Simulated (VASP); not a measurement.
# FeSi (Amm2) in VASP: single point with PBEsol

Aim: the single point of FeSi with PBEsol.

Program: VASP 6.6.1. These are calculated values, not measurements. Logs are shortened: lines on timing, memory, paths and dates and some standing lists are left out, and cuts for length are marked.

## (1) The cell of the first run

Symmetry: Amm2, No. 38, orthorhombic system. The conventional cell has a = 3.522 Å, b = 3.474 Å, c = 4.282 Å, α = 90.00°, β = 90.00°, γ = 90.00°. Fe (site symmetry mm2) has 8 Si at 2.47 to 2.83 Å and 4 Fe at 2.76 Å within 3.3 Å. Within 3.3 Å of Si (site symmetry mm2) lie 8 Fe at 2.47 to 2.83 Å and 4 Si at 2.76 Å.

## (2) Single point, PBEsol, collinear spin, ferromagnetic start (Ti replaced by Fe, lengths x 0.938, strained)

The input, INCAR:

```
PREC = Accurate
ENCUT = 600
EDIFF = 1E-6
ISMEAR = 0
SIGMA = 0.1
LREAL = F
LASPH = T
NELM = 200
ALGO = Normal
ISIF = 2
LWAVE = F
LCHARG = T
ISPIN = 2
MAGMOM = 4 0
LORBIT = 11
LMAXMIX = 4
GGA = PS
LELF = T
LVHAR = T
NBANDS = 17
GGA_COMPAT = F
```

The input, KPOINTS:

```
Automatic mesh
0
Gamma
  6 6 6
```

The input, POSCAR:

```
FeSi
1.0
    3.5222131723      0.0000000000      0.0000000000
    0.0000000000      1.7371133384      2.1407659991
    0.0000000000     -1.7371133384      2.1407659991
Fe Si
1 1
Direct
    0.0000000000      0.0588580923      0.0588580923
    0.5000000000      0.5426419077      0.5426419077
```

Potentials or basis: VASP PAW PBE potentials, release 64 (Fe, Si).

The run is started by

```sh
cat potpaw_PBE.64/Fe/POTCAR potpaw_PBE.64/Si/POTCAR > POTCAR
mpirun -np 1 vasp_std > vasp.out
```

OUTCAR:

```text
PREC = Accurate
   ENCUT = 600
   EDIFF = 1E-6
   ISMEAR = 0
   LREAL = F
   LASPH = T
   NELM = 200
   ISIF = 2
   ISPIN = 2
   LORBIT = 11
   GGA = PS

 ion  position               nearest neighbor table
   1  0.000  0.059  0.059-   2 2.47   2 2.47   2 2.47   2 2.47   2 2.72   2 2.72   2 2.83   2 2.83

   2  0.500  0.543  0.543-   1 2.47   1 2.47   1 2.47   1 2.47   1 2.72   1 2.72   1 2.83   1 2.83

  LATTYP: Found a base centered orthorhombic cell.
 ALAT       =     3.4742266768
 B/A-ratio  =     1.2323697895
 C/A-ratio  =     1.0138121372

  Lattice vectors:

 A1 = (   0.0000000000,   1.7371133384,  -2.1407659991)
 A2 = (   0.0000000000,   1.7371133384,   2.1407659991)
 A3 = (   3.5222131723,   0.0000000000,   0.0000000000)

Analysis of symmetry for initial positions (statically):
=====================================================================
 Subroutine PRICEL returns:
 Original cell was already a primitive cell.

 Routine SETGRP: Setting up the symmetry group for a
 base centered orthorhombic supercell.

 Subroutine GETGRP returns: Found  4 space group operations
 (whereof  4 operations were pure point group operations)
 out of a pool of  8 trial point group operations.

The static configuration has the point symmetry C_2v.

Analysis of symmetry for dynamics (positions and initial velocities):
=====================================================================
 Subroutine PRICEL returns:
 Original cell was already a primitive cell.

 Routine SETGRP: Setting up the symmetry group for a
 base centered orthorhombic supercell.

 Subroutine GETGRP returns: Found  4 space group operations
 (whereof  4 operations were pure point group operations)
 out of a pool of  8 trial point group operations.

The dynamic configuration has the point symmetry C_2v.

Analysis of structural, dynamic, and magnetic symmetry:
=====================================================================
 Subroutine PRICEL returns:
 Original cell was already a primitive cell.

 Routine SETGRP: Setting up the symmetry group for a
 base centered orthorhombic supercell.

 Subroutine GETGRP returns: Found  4 space group operations
 (whereof  4 operations were pure point group operations)
 out of a pool of  8 trial point group operations.

The overall configuration has the point symmetry C_2v.

 Subroutine INISYM returns: Found  4 space group operations
 (whereof  4 operations are pure point group operations),
 and found     1 'primitive' translations

----------------------------------------------------------------------------------------

                                     Primitive cell

  volume of cell :      26.1965

  direct lattice vectors                    reciprocal lattice vectors
     3.522213172  0.000000000  0.000000000     0.283912401  0.000000000  0.000000000
     0.000000000  1.737113338  2.140765999     0.000000000  0.287833838  0.233561258
     0.000000000 -1.737113338  2.140765999     0.000000000 -0.287833838  0.233561258

  length of vectors
     3.522213172  2.756889881  2.756889881     0.283912401  0.370673954  0.370673954

  position of ions in fractional coordinates (direct lattice)
     0.000000000  0.058858092  0.058858092
     0.500000000  0.542641908  0.542641908

  ion indices of the primitive-cell ions
   primitive index   ion index
                 1           1
                 2           2

----------------------------------------------------------------------------------------

 KPOINTS: Automatic mesh

Automatic generation of k-mesh.
 Grid dimensions read from file:
 generate k-points for:    6    6    6

 Generating k-lattice:

  Cartesian coordinates                     Fractional coordinates (reciprocal lattice)
     0.047318734  0.000000000  0.000000000     0.166666667  0.000000000  0.000000000
     0.000000000  0.047972306  0.038926876     0.000000000  0.166666667 -0.000000000
     0.000000000 -0.047972306  0.038926876     0.000000000 -0.000000000  0.166666667

  Length of vectors
     0.047318734  0.061778992  0.061778992

  Shift w.r.t. Gamma in fractional coordinates (k-lattice)
     0.000000000  0.000000000  0.000000000

 Subroutine IBZKPT returns following result:
 ===========================================

 Found     52 irreducible k-points:

 Following reciprocal coordinates:
            Coordinates               Weight
  0.000000  0.000000  0.000000      1.000000
  0.166667  0.000000  0.000000      2.000000
  0.333333  0.000000  0.000000      2.000000
  0.500000  0.000000  0.000000      1.000000
  0.000000  0.166667  0.000000      4.000000
  0.166667  0.166667  0.000000      8.000000
[... 16 lines left out ...]
  0.333333  0.333333  0.166667      8.000000
  0.500000  0.333333  0.166667      4.000000
 [... further k-points ...]
   k-points           NKPTS =     52   k-points in BZ     NKDIM =     52   number of bands    NBANDS=     17
   number of dos      NEDOS =    301   number of ions     NIONS =      2
   total plane-waves  NPLWV =  16128
   dimension x,y,z NGX =    28 NGY =   24 NGZ =   24
   dimension x,y,z NGXF=    56 NGYF=   48 NGZF=   48
   ions per type =               1   1
   NGX,Y,Z   is equivalent  to a cutoff of  13.22, 14.47, 14.47 a.u.
   NGXF,Y,Z  is equivalent  to a cutoff of  26.43, 28.94, 28.94 a.u.
 SYSTEM =  unknown system
   PREC   = accura    normal or accurate (medium, high low for compatibility)
   ISTART =      0    job   : 0-new  1-cont  2-samecut
   ICHARG =      2    charge: 1-file 2-atom 10-const
   ISPIN  =      2    spin polarized calculation?
   LNONCOLLINEAR =      F non collinear calculations
   LSORBIT =      F    spin-orbit coupling
   LASPH  =      T    aspherical Exc in radial PAW
   ENCUT  =  600.0 eV  44.10 Ry    6.64 a.u.   7.03  5.51  5.51*2*pi/ulx,y,z
   NELM   =    200;   NELMIN=  2; NELMDL= -5     # of ELM steps
   EDIFF  = 0.1E-05   stopping-criterion for ELM
   LREAL  =      F    real-space projection
   EDIFFG = 0.1E-04   stopping-criterion for IOM
   NSW    =      0    number of steps for IOM
   IBRION =     -1    ionic relax: 0-MD 1-quasi-New 2-CG
   NFREE  =      0    steps in history (QN), initial steepest desc. (CG)
   ISIF   =      2    stress and relaxation
   ISYM   =      2    0-nonsym 1-usesym 2-fastsym
   POTIM  = 0.5000    time-step for ionic-motion
   TEBEG  =    0.0;   TEEND  =   0.0 temperature during run
   PSTRESS=    0.0 pullay stress
   NELECT =      12.0000    total number of electrons
   NUPDOWN=      -1.0000    fix difference up-down
   EMIN   =  10.00;   EMAX   =-10.00  energy-range for DOS
   EFERMI =   0.00;   METHOD = LEGACY
   ISMEAR =     0;   SIGMA  =   0.10  broadening in eV -4-tet -1-fermi 0-gaus
   EFERMI_NEDOS =   21; number of points for ismear=-14 and -15
   IALGO  =     38    algorithm
   IMIX   =      4    mixing-type and parameters
     AMIX     =   0.40;   BMIX     =  1.00
     AMIX_MAG =   1.60;   BMIX_MAG =  1.00
  volume/ion in A,a.u.               =      13.10        88.39
  Fermi-wavevector in a.u.,A,eV,Ry     =   1.261985  2.384806 21.668728  1.592607
  Thomas-Fermi vector in A             =   2.395416
   LORBIT       =     11    0 simple, 1 ext, 2 COOP (PROOUT), +10 PAW based schemes
   GGA     = PS    functional components
   LHFCALC =     F    Hartree Fock is set to
   AEXX    =    0.0000 exact exchange contribution
   IVDW    =     0    specifies the selected vdW correction
   LEPSILON=     F    determine dielectric tensor
   LRPA    =     F    only Hartree local field effects (RPA)
 spin polarized calculation
 Gauss-broadening in eV      SIGMA  =   0.10
  energy-cutoff  :      600.00
  volume of cell :       26.20
 maximum number of plane-waves:       906
   NGX = 15   NGY = 11   NGZ = 11

 number of electron      12.0000002 magnetization       0.9255915

 Free energy of the ion-electron system (eV)
  ---------------------------------------------------
  ext. energy  EPLUGINS =         0.00000000
  ---------------------------------------------------
  free energy    TOTEN  =       -14.86143809 eV

  energy without entropy =      -14.84900820  energy(sigma->0) =      -14.85522314

 E-fermi :   7.9718     XC(G=0): -12.0670

 val. band max:        7.9683174696   @ k =   0.3333   0.0000   0.0000
 cond. band min:       7.9727777696   @ k =   0.1667  -0.3333   0.3333
 fundamental gap:      0.0044603001
 Fermi energy:         7.9718194217

 spin component 1

 k-point     1 :       0.0000    0.0000    0.0000
  band No.  band energies     occupation
      1      -4.4411      1.00000
      2       4.5987      1.00000
      3       5.3981      1.00000
      4       6.6327      1.00000
      5       6.7348      1.00000
      6       6.9825      1.00000
[... 9 lines left out ...]
     16      27.3368      0.00000
     17      27.3594      0.00000
[... 441 lines left out ...]
 k-point    24 :       0.5000    0.3333    0.1667
  band No.  band energies     occupation
      1      -0.7923      1.00000
      2       2.6002      1.00000
      3       4.6841      1.00000
      4       5.7919      1.00000
      5       6.7318      1.00000
      6       6.9919      1.00000
[... 9 lines left out ...]
     16      25.2979      0.00000
     17      28.9762      0.00000

 [... further k-points ...]

 spin component 2

 k-point     1 :       0.0000    0.0000    0.0000
  band No.  band energies     occupation
      1      -4.4673      1.00000
      2       5.2984      1.00000
      3       5.9470      1.00000
      4       6.6208      1.00000
      5       7.4256      1.00000
      6       8.2003      0.00062
[... 9 lines left out ...]
     16      27.4659      0.00000
     17      27.4749      0.00000
[... 441 lines left out ...]
 k-point    24 :       0.5000    0.3333    0.1667
  band No.  band energies     occupation
      1      -0.8320      1.00000
      2       2.7315      1.00000
      3       4.9562      1.00000
      4       6.5176      1.00000
      5       7.8512      0.95600
      6       7.8881      0.88183
[... 9 lines left out ...]
     16      25.4091      0.00000
     17      29.0838      0.00000

 [... further k-points ...]

------------------------ aborting loop because EDIFF is reached ----------------------------------------

  FORCE on cell =-STRESS in cart. coord.  units (eV):
  Direction    XX          YY          ZZ          XY          YZ          ZX
  --------------------------------------------------------------------------------------
  -------------------------------------------------------------------------------------
  Total       -4.9578729     -4.0839764     -4.5711388      0.0000000      0.0000000      0.0000000
  in kB     -303.2235899   -249.7760636   -279.5709261      0.0000000      0.0000000      0.0000000
  external PRESSURE =    -277.5235265 kB  Pullay stress =       0.0000000 kB

 VOLUME and BASIS-vectors are now :
 -----------------------------------------------------------------------------
  energy-cutoff  :      600.00
  volume of cell :       26.20
      direct lattice vectors                 reciprocal lattice vectors
     3.522213172  0.000000000  0.000000000     0.283912401  0.000000000  0.000000000
     0.000000000  1.737113338  2.140765999     0.000000000  0.287833838  0.233561258
     0.000000000 -1.737113338  2.140765999     0.000000000 -0.287833838  0.233561258

 POSITION                                       TOTAL-FORCE (eV/Angst)
 -----------------------------------------------------------------------------------
      0.00000      0.00000      0.25200         0.000000      0.000000      0.122576
      1.76111      0.00000      2.32334         0.000000      0.000000     -0.122576
 -----------------------------------------------------------------------------------
    total drift:                               -0.000000      0.000000     -0.000066

  FREE ENERGIE OF THE ION-ELECTRON SYSTEM (eV)
  ---------------------------------------------------
  free  energy   TOTEN  =       -14.8614380853 eV

  energy  without entropy=      -14.8490081971  energy(sigma->0) =      -14.85522314

 total charge

# of ion       s       p       d       tot
------------------------------------------
    1        0.379   0.445   6.390   7.214
    2        0.744   0.781   0.000   1.525
--------------------------------------------------
tot          1.123   1.226   6.390   8.738

 magnetization (x)

# of ion       s       p       d       tot
------------------------------------------
    1        0.006   0.003   0.994   1.003
    2       -0.005  -0.031   0.000  -0.036
--------------------------------------------------
tot          0.001  -0.028   0.994   0.968
```

Run time: 60 s. Hardware: 1 thread of Intel Xeon 8481C, shared host; peak memory 0.19 GiB.

What came out:

```yaml
Free_energy: -14.8614 eV
Pressure: -27.8 GPa
Largest_force: 0.123 eV/Å
Net_moment: 0.93 μB per cell
Site_moments: Fe +1.00; Si -0.04 μB
Valence_electrons_inside_the_program's_atomic_spheres: Fe 7.21; Si 1.52
```

Forces in eV/Å, atoms in the order of the input:
```
Fe   0.000  0.000  0.123
Si   0.000  0.000 -0.123
```

Stress tensor (GPa, compression positive):
```
-30.32   0.00   0.00
  0.00 -24.98   0.00
  0.00   0.00 -27.96
```

Caveat: the k points lie up to 0.39 Å⁻¹ apart; the cell differs from its parent crystal (Ti replaced by Fe, lengths x 0.938, strained); the PAW data sets were made with another functional, which shifts forces and pressure a little.
